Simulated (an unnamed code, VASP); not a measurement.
## SrTiO3: VASP beside the unnamed code

The input POSCAR:

```
SrTiO3
1.0
    3.9052800000      0.0000000000      0.0000000000
    0.0000000000      3.9052800000      0.0000000000
    0.0000000000      0.0000000000      3.9052800000
Sr Ti O
1 1 3
Direct
    0.5000000000      0.5000000000      0.5000000000
    0.0000000000      0.0000000000      0.0000000000
    0.5000000000      0.0000000000      0.0000000000
    0.0000000000      0.5000000000      0.0000000000
    0.0000000000      0.0000000000      0.5000000000
```

The input INCAR.step1:

```
  PREC = Accurate
  ENCUT = 520
  ISMEAR = 0
  SIGMA = 0.1
  LREAL = False
  LASPH = True
  NELM = 150
  ISPIN = 2
  MAGMOM = 0 1 0 0 0
  LMAXMIX = 4
  NBANDS = 32
  GGA = PE
  ALGO = Normal
  EDIFF = 1E-4
  LWAVE = True
  LCHARG = False
```

The input INCAR.step2:

```
  PREC = Accurate
  ENCUT = 520
  EDIFF = 1E-6
  ISMEAR = 0
  SIGMA = 0.1
  LREAL = False
  LASPH = True
  NELM = 150
  ALGO = Normal
  ISIF = 2
  LWAVE = False
  LCHARG = True
  ISPIN = 2
  MAGMOM = 0 1 0 0 0
  LORBIT = 11
  LMAXMIX = 4
  METAGGA = R2SCAN
  LMIXTAU = True
  LELF = True
  LVHAR = True
  NBANDS = 32
  ISTART = 1
```

KPOINTS

```
regular mesh
0
Gamma
  6 6 6
```

Input for the unnamed code:

```yaml
crystal:
  lattice:
    - [3.90528, 0.0, 0.0]
    - [0.0, 3.90528, 0.0]
    - [0.0, 0.0, 3.90528]
  atoms:
    - { symbol: Sr, position: [0.5, 0.5, 0.5] }
    - { symbol: Ti, position: [0.0, 0.0, 0.0], spin: 1.0 }
    - { symbol: O, position: [0.5, 0.0, 0.0] }
    - { symbol: O, position: [0.0, 0.5, 0.0] }
    - { symbol: O, position: [0.0, 0.0, 0.5] }
basis:
  ecutwfc: 500
kpoints:
  mp_grid: { grid: [6, 6, 6] }
hamiltonian:
  xc: r2scan
scf:
  occupations: { method: gaussian, width: 0.1 }
  lower_state_search: "off"
output:
  forces: true
  stress: true
  eigenvalues: true
  populations: true
magnetization:
  spin_polarized: true
```

Alike in both runs: task single point; functional r2SCAN; k mesh 6 × 6 × 6; occupations gaussian, width 0.1 eV; collinear spin.

|  | VASP | unnamed code |
| --- | --- | --- |
| version | VASP 6.6.1 | unnamed code |
| potentials or method | VASP PAW PBE potentials, release 64 (Sr_sv, Ti_sv, O) | scalar-relativistic, plane waves, PAW |
| plane-wave cutoff (eV) | 520 | 500 |
| valence electrons in the cell | 40 | 40 |

VASP gave:

| Property | Result |
| --- | --- |
| gap on the k mesh at the Fermi level (eV) | 2.28 |
| least direct gap on the mesh (eV) | 2.66 |
| pressure (GPa) | 1.2 |
| net moment per atom (μB) | 0.00 |

Estimate the unnamed code's values.

gap on the k mesh at the Fermi level (eV): 2.26; least direct gap on the mesh (eV): 2.63; pressure (GPa): 0.2; net moment per atom (μB): 0.00.

VASP's potentials were made for PBE, not for r2SCAN. The functional is the same, so the differences come from potentials, cutoffs and numerics. The unnamed code's warnings: seeded moment not kept, stability check not made.

Cost of the runs:

|  | VASP | unnamed code |
| --- | --- | --- |
| wall time | not given | 4 s |
| run on | 1 core | 2 threads |
| processor | Intel Xeon 8259CL | AMD EPYC 9R45 (Zen 5) |
| launch command | `mpirun -np 1 vasp_std > vasp.out` | `dft run input.yaml --threads 2 --pin off --max-ram 5120MiB --backend cpu --events-out ev --progress --plain --runs-dir out` |

Each run was timed once on a shared host, so it is rough. A time includes anything else that the run computed. The unnamed code was a development build. These times show the scale of the cost.
